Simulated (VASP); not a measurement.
# Si3Ge (an interface model) in VASP: a series of runs

Runs on Si3Ge (an interface model). Level: PBEsol. Tasks: single point.

Program: VASP 6.6.1. These are calculated values, not measurements. Logs are shortened: lines on timing, memory, paths and dates and some standing lists are left out, and cuts for length are marked.

## Step 1: The cell of the first run

The cell holds layers of an interface, 16 atoms: a = 4.013 Å, b = 5.676 Å, c = 15.152 Å, α = 90.00°, β = 90.00°, γ = 90.00°.

## Step 2: Single point, PBEsol

INCAR

```
PREC = Accurate
ENCUT = 410
EDIFF = 1E-6
ISMEAR = -1
SIGMA = 0.05
LREAL = F
LASPH = T
NELM = 120
ALGO = Normal
ISIF = 2
LWAVE = F
LCHARG = F
GGA = PS
NBANDS = 66
GGA_COMPAT = F
```

KPOINTS

```
Automatic mesh
0
Gamma
  6 4 2
```

POSCAR

```
Si3Ge
1.0
    2.8377960000     -2.8377960000      0.0000000000
    0.0000000000      0.0000000000      5.6755920000
  -10.7138270000    -10.7138270000      0.0000000000
Si Ge
12 4
Direct
    0.0000000000      0.0000000000      0.4900850000
    0.0000000000      0.0000000000      0.0000000000
    0.0000000000      0.2500000000      0.3675640000
    0.0000000000      0.0000000000      0.2450430000
    0.0000000000      0.2500000000      0.6126060000
    0.0000000000      0.2500000000      0.1225210000
    0.5000000000      0.5000000000      0.3675640000
    0.5000000000      0.7500000000      0.2450430000
    0.5000000000      0.5000000000      0.6126060000
    0.5000000000      0.5000000000      0.1225210000
    0.5000000000      0.7500000000      0.4900850000
    0.5000000000      0.7500000000      0.0000000000
    0.0000000000      0.2500000000      0.8675640000
    0.0000000000      0.0000000000      0.7351280000
    0.5000000000      0.5000000000      0.8675640000
    0.5000000000      0.7500000000      0.7351280000
```

Potentials or basis: VASP PAW PBE potentials, release 64 (Si, Ge_d).

Command:

```
$ cat potpaw_PBE.64/Si/POTCAR potpaw_PBE.64/Ge_d/POTCAR > POTCAR
$ mpirun -np 1 vasp_std > vasp.out
```

OUTCAR:

```text
PREC = Accurate
   ENCUT = 410
   EDIFF = 1E-6
   ISMEAR = -1
   LREAL = F
   LASPH = T
   NELM = 120
   ISIF = 2
   GGA = PS

 ion  position               nearest neighbor table
   1  0.000  0.000  0.490-   3 2.34   5 2.34  11 2.46  11 2.46
   2  0.000  0.000  0.000-   6 2.34  13 2.46  12 2.46  12 2.46
   3  0.000  0.250  0.368-   1 2.34   4 2.34   7 2.46   7 2.46
   4  0.000  0.000  0.245-   3 2.34   6 2.34   8 2.46   8 2.46
   5  0.000  0.250  0.613-   1 2.34  14 2.34   9 2.46   9 2.46
   6  0.000  0.250  0.123-   2 2.34   4 2.34  10 2.46  10 2.46
[... 8 lines left out ...]
  15  0.500  0.500  0.868-  12 2.46  16 2.46  13 2.46  13 2.46
  16  0.500  0.750  0.735-   9 2.34  15 2.46  14 2.46  14 2.46

  LATTYP: Found a simple orthorhombic cell.
 ALAT       =     4.0132495904
 B/A-ratio  =     1.4142135624
 C/A-ratio  =     3.7754042221

  Lattice vectors:

 A1 = (   2.8377960000,  -2.8377960000,   0.0000000000)
 A2 = (   0.0000000000,   0.0000000000,   5.6755920000)
 A3 = ( -10.7138270000, -10.7138270000,   0.0000000000)

Analysis of symmetry for initial positions (statically):
=====================================================================
 Subroutine PRICEL returns:
 Original cell was already a primitive cell.

 Routine SETGRP: Setting up the symmetry group for a
 simple orthorhombic supercell.

 Subroutine GETGRP returns: Found  4 space group operations
 (whereof  2 operations were pure point group operations)
 out of a pool of  8 trial point group operations.

The static configuration has the point symmetry C_1h.
 The point group associated with its full space group is C_2v.

Analysis of symmetry for dynamics (positions and initial velocities):
=====================================================================
 Subroutine PRICEL returns:
 Original cell was already a primitive cell.

 Routine SETGRP: Setting up the symmetry group for a
 simple orthorhombic supercell.

 Subroutine GETGRP returns: Found  4 space group operations
 (whereof  2 operations were pure point group operations)
 out of a pool of  8 trial point group operations.

The dynamic configuration has the point symmetry C_1h.
 The point group associated with its full space group is C_2v.

 Subroutine INISYM returns: Found  4 space group operations
 (whereof  2 operations are pure point group operations),
 and found     1 'primitive' translations

----------------------------------------------------------------------------------------

                                     Primitive cell

  volume of cell :     345.1175

  direct lattice vectors                    reciprocal lattice vectors
     2.837796000 -2.837796000  0.000000000     0.176193074 -0.176193074  0.000000000
     0.000000000  0.000000000  5.675592000     0.000000000  0.000000000  0.176193074
   -10.713827000-10.713827000  0.000000000    -0.046668665 -0.046668665  0.000000000

  length of vectors
     4.013249590  5.675592000 15.151639448     0.249174635  0.176193074  0.065999459

  position of ions in fractional coordinates (direct lattice)
     0.000000000  0.000000000  0.490085000
     0.000000000  0.000000000  0.000000000
     0.000000000  0.250000000  0.367564000
     0.000000000  0.000000000  0.245043000
     0.000000000  0.250000000  0.612606000
     0.000000000  0.250000000  0.122521000
[... 8 lines left out ...]
     0.500000000  0.500000000  0.867564000
     0.500000000  0.750000000  0.735128000

  ion indices of the primitive-cell ions
   primitive index   ion index
                 1           1
                 2           2
                 3           3
                 4           4
                 5           5
                 6           6
[... 8 lines left out ...]
                15          15
                16          16

----------------------------------------------------------------------------------------

 KPOINTS: Automatic mesh

Automatic generation of k-mesh.
 Grid dimensions read from file:
 generate k-points for:    6    4    2

 Generating k-lattice:

  Cartesian coordinates                     Fractional coordinates (reciprocal lattice)
     0.029365512 -0.029365512  0.000000000     0.166666667  0.000000000  0.000000000
     0.000000000  0.000000000  0.044048268     0.000000000  0.250000000  0.000000000
    -0.023334332 -0.023334332  0.000000000     0.000000000  0.000000000  0.500000000

  Length of vectors
     0.041529106  0.044048268  0.032999729

  Shift w.r.t. Gamma in fractional coordinates (k-lattice)
     0.000000000  0.000000000  0.000000000

 Subroutine IBZKPT returns following result:
 ===========================================

 Found     24 irreducible k-points:

 Following reciprocal coordinates:
            Coordinates               Weight
  0.000000  0.000000  0.000000      1.000000
  0.166667  0.000000  0.000000      2.000000
  0.333333  0.000000  0.000000      2.000000
  0.500000  0.000000  0.000000      1.000000
  0.000000  0.250000  0.000000      2.000000
  0.166667  0.250000  0.000000      4.000000
[... 16 lines left out ...]
  0.333333  0.500000  0.500000      2.000000
  0.500000  0.500000  0.500000      1.000000
   k-points           NKPTS =     24   k-points in BZ     NKDIM =     24   number of bands    NBANDS=     66
   number of dos      NEDOS =    301   number of ions     NIONS =     16
   total plane-waves  NPLWV = 112000
   dimension x,y,z NGX =    28 NGY =   40 NGZ =  100
   dimension x,y,z NGXF=    56 NGYF=   80 NGZF=  200
   ions per type =              12   4
   NGX,Y,Z   is equivalent  to a cutoff of  11.60, 11.72, 10.97 a.u.
   NGXF,Y,Z  is equivalent  to a cutoff of  23.20, 23.43, 21.94 a.u.
 SYSTEM =  unknown system
   PREC   = accura    normal or accurate (medium, high low for compatibility)
   ISTART =      0    job   : 0-new  1-cont  2-samecut
   ICHARG =      2    charge: 1-file 2-atom 10-const
   ISPIN  =      1    spin polarized calculation?
   LNONCOLLINEAR =      F non collinear calculations
   LSORBIT =      F    spin-orbit coupling
   LASPH  =      T    aspherical Exc in radial PAW
   ENCUT  =  410.0 eV  30.13 Ry    5.49 a.u.   6.63  9.37 25.02*2*pi/ulx,y,z
   NELM   =    120;   NELMIN=  2; NELMDL= -5     # of ELM steps
   EDIFF  = 0.1E-05   stopping-criterion for ELM
   LREAL  =      F    real-space projection
   EDIFFG = 0.1E-04   stopping-criterion for IOM
   NSW    =      0    number of steps for IOM
   IBRION =     -1    ionic relax: 0-MD 1-quasi-New 2-CG
   NFREE  =      0    steps in history (QN), initial steepest desc. (CG)
   ISIF   =      2    stress and relaxation
   ISYM   =      2    0-nonsym 1-usesym 2-fastsym
   POTIM  = 0.5000    time-step for ionic-motion
   TEBEG  =    0.0;   TEEND  =   0.0 temperature during run
   PSTRESS=    0.0 pullay stress
   NELECT =     104.0000    total number of electrons
   NUPDOWN=      -1.0000    fix difference up-down
   EMIN   =  10.00;   EMAX   =-10.00  energy-range for DOS
   EFERMI =   0.00;   METHOD = LEGACY
   ISMEAR =    -1;   SIGMA  =   0.05  broadening in eV -4-tet -1-fermi 0-gaus
   EFERMI_NEDOS =   21; number of points for ismear=-14 and -15
   IALGO  =     38    algorithm
   IMIX   =      4    mixing-type and parameters
     AMIX     =   0.40;   BMIX     =  1.00
     AMIX_MAG =   1.60;   BMIX_MAG =  1.00
  volume/ion in A,a.u.               =      21.57       145.56
  Fermi-wavevector in a.u.,A,eV,Ry     =   1.097565  2.074097 16.390247  1.204649
  Thomas-Fermi vector in A             =   2.233927
   LORBIT       =      0    0 simple, 1 ext, 2 COOP (PROOUT), +10 PAW based schemes
   GGA     = PS    functional components
   LHFCALC =     F    Hartree Fock is set to
   AEXX    =    0.0000 exact exchange contribution
   IVDW    =     0    specifies the selected vdW correction
   LEPSILON=     F    determine dielectric tensor
   LRPA    =     F    only Hartree local field effects (RPA)
 non-spin polarized calculation
  energy-cutoff  :      410.00
  volume of cell :      345.12
 maximum number of plane-waves:      6545
 NGX is ok and might be reduce to    28
   NGX = 13   NGY = 19   NGZ = 51

 number of electron     103.9999933 magnetization

 Free energy of the ion-electron system (eV)
  ---------------------------------------------------
  ext. energy  EPLUGINS =         0.00000000
  ---------------------------------------------------
  free energy    TOTEN  =       -87.90613187 eV

  energy without entropy =      -87.90386224  energy(sigma->0) =      -87.90499706

 E-fermi :   5.4176     XC(G=0):  -9.5416

 val. band max:        5.2967355035   @ k =   0.0000   0.0000   0.0000
 cond. band min:       5.5714023323   @ k =   0.0000   0.0000   0.0000
 fundamental gap:      0.2746668288
 Fermi energy:         5.4175767907

 k-point     1 :       0.0000    0.0000    0.0000
  band No.  band energies     occupation
      1     -19.2951      2.00000
      2     -19.2775      2.00000
      3     -19.2554      2.00000
      4     -19.2214      2.00000
      5     -19.2132      2.00000
      6     -19.1950      2.00000
[... 56 lines left out ...]
     63       7.5621      0.00000
     64       7.9782      0.00000

 k-point     2 :       0.1667    0.0000    0.0000
  band No.  band energies     occupation
      1     -19.3006      2.00000
      2     -19.2783      2.00000
      3     -19.2567      2.00000
      4     -19.2249      2.00000
      5     -19.2144      2.00000
      6     -19.1847      2.00000
[... 56 lines left out ...]
     63       8.2667      0.00000
     64       8.2790      0.00000

 k-point     3 :       0.3333    0.0000    0.0000
  band No.  band energies     occupation
      1     -19.3007      2.00000
      2     -19.2815      2.00000
      3     -19.2495      2.00000
      4     -19.2300      2.00000
      5     -19.2220      2.00000
      6     -19.1893      2.00000
[... 1396 lines left out ...]
     63       8.9188      0.00000
     64       8.9414      0.00000

 k-point    24 :       0.5000    0.5000    0.5000
  band No.  band energies     occupation
      1     -19.2898      2.00000
      2     -19.2898      2.00000
      3     -19.2512      2.00000
      4     -19.2512      2.00000
      5     -19.1895      2.00000
      6     -19.1895      2.00000
[... 56 lines left out ...]
     63       8.3564      0.00000
     64       8.3564      0.00000
 [bands above 64 left out]

------------------------ aborting loop because EDIFF is reached ----------------------------------------

  FORCE on cell =-STRESS in cart. coord.  units (eV):
  Direction    XX          YY          ZZ          XY          YZ          ZX
  --------------------------------------------------------------------------------------
  -------------------------------------------------------------------------------------
  Total       -4.5070344     -4.5070344    -10.8021107     10.9150197      0.0000000      0.0000000
  in kB      -20.9235076    -20.9235076    -50.1478410     50.6720111      0.0000000      0.0000000
  external PRESSURE =     -30.6649521 kB  Pullay stress =       0.0000000 kB

 VOLUME and BASIS-vectors are now :
 -----------------------------------------------------------------------------
  energy-cutoff  :      410.00
  volume of cell :      345.12
      direct lattice vectors                 reciprocal lattice vectors
     2.837796000 -2.837796000  0.000000000     0.176193074 -0.176193074  0.000000000
     0.000000000  0.000000000  5.675592000     0.000000000  0.000000000  0.176193074
   -10.713827000-10.713827000  0.000000000    -0.046668665 -0.046668665  0.000000000

 POSITION                                       TOTAL-FORCE (eV/Angst)
 -----------------------------------------------------------------------------------
     -5.25069     -5.25069      0.00000        -0.011485     -0.011485     -0.620649
      0.00000      0.00000      0.00000         0.324980      0.324980     -0.466758
     -3.93802     -3.93802      1.41890         0.000373      0.000373      0.618576
     -2.62535     -2.62535      0.00000         0.013444      0.013444     -0.628935
     -6.56335     -6.56335      1.41890         0.216426      0.216426      0.919015
     -1.31267     -1.31267      1.41890         0.046180      0.046180      0.659366
[... 8 lines left out ...]
     -7.87603    -10.71383      2.83780        -0.223682     -0.223682      0.360565
     -6.45714     -9.29493      4.25669        -0.366237     -0.366237      0.126288
 -----------------------------------------------------------------------------------
    total drift:                               -0.000064     -0.000064      0.000000

  FREE ENERGIE OF THE ION-ELECTRON SYSTEM (eV)
  ---------------------------------------------------
  free  energy   TOTEN  =       -87.9061318742 eV

  energy  without entropy=      -87.9038622430  energy(sigma->0) =      -87.90499706
```

Wall time 7.5 min (1 thread of Intel Xeon 6975P-C, shared host); peak memory 0.49 GiB.

What came out:

```
Free energy            : -87.9061 eV
Pressure               : -3.1 GPa
Largest force          : 0.969 eV/Å
Band gap on the k mesh : 0.27 eV, direct
```

Forces on the atoms (eV/Å):
```
Si  -0.011 -0.011 -0.621
Si   0.325  0.325 -0.467
Si   0.000  0.000  0.619
Si   0.013  0.013 -0.629
Si   0.216  0.216  0.919
Si   0.046  0.046  0.659
Si   0.000  0.000 -0.619
Si   0.013  0.013  0.629
Si   0.216  0.216 -0.919
Si   0.046  0.046 -0.659
Si  -0.011 -0.011  0.621
Si   0.325  0.325  0.467
Ge  -0.224 -0.224 -0.361
Ge  -0.366 -0.366 -0.126
Ge  -0.224 -0.224  0.361
Ge  -0.366 -0.366  0.126
```

Caveat: the PAW data sets were made with another functional, which shifts forces and pressure a little.

[end of part 1 of 2]
